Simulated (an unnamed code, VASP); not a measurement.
# Al2O3 in VASP and in the unnamed code

```
Al O
1.0
     2.38690    1.37808    4.33820
    -2.38690    1.37808    4.33820
     0.00000   -2.75615    4.33820
Al O
4 6
Direct
  0.35208 0.35208 0.35208
  0.14792 0.14792 0.14792
  0.64792 0.64792 0.64792
  0.85208 0.85208 0.85208
  0.55586 0.94414 0.25000
  0.25000 0.55586 0.94414
  0.94414 0.25000 0.55586
  0.44414 0.05586 0.75000
  0.75000 0.44414 0.05586
  0.05586 0.75000 0.44414
```

Alike in both runs: functional PBEsol; k mesh 6 × 6 × 6; no spin polarisation.

The unnamed code relaxed the structure, and its values are those at the end. VASP's run is a single point on that final structure, the one shown.

```csv
,VASP,unnamed code
version,VASP 6.6.1,unnamed code
potentials or method,"VASP PAW PBE potentials, release 64 (Al, O)","scalar-relativistic, plane waves, PAW"
plane-wave cutoff (eV),520,420
occupations,"gaussian, width 0.01 eV",fixed
valence electrons in the cell,48,48
```

```csv
,VASP,unnamed code,unnamed code less VASP
gap on the k mesh at the Fermi level (eV),6.04,6.03,-0.009
least direct gap on the mesh (eV),6.04,6.03,-0.009
pressure (GPa),0.1,0.0,-0.07
```

VASP's potentials were made for PBE, not for PBEsol.

Run times:

- unnamed code: 5.4 s of wall time on 2 threads of an Intel Xeon Platinum 8488C (Sapphire Rapids), started by `dft run input.yaml --threads 2 --pin off --max-ram 7168MiB --backend cpu --events-out ev --progress --plain --runs-dir out`.

Each run was timed once on a shared host, so it is rough. The unnamed code's time covers its whole relaxation, of 2 steps. The unnamed code was a development build.
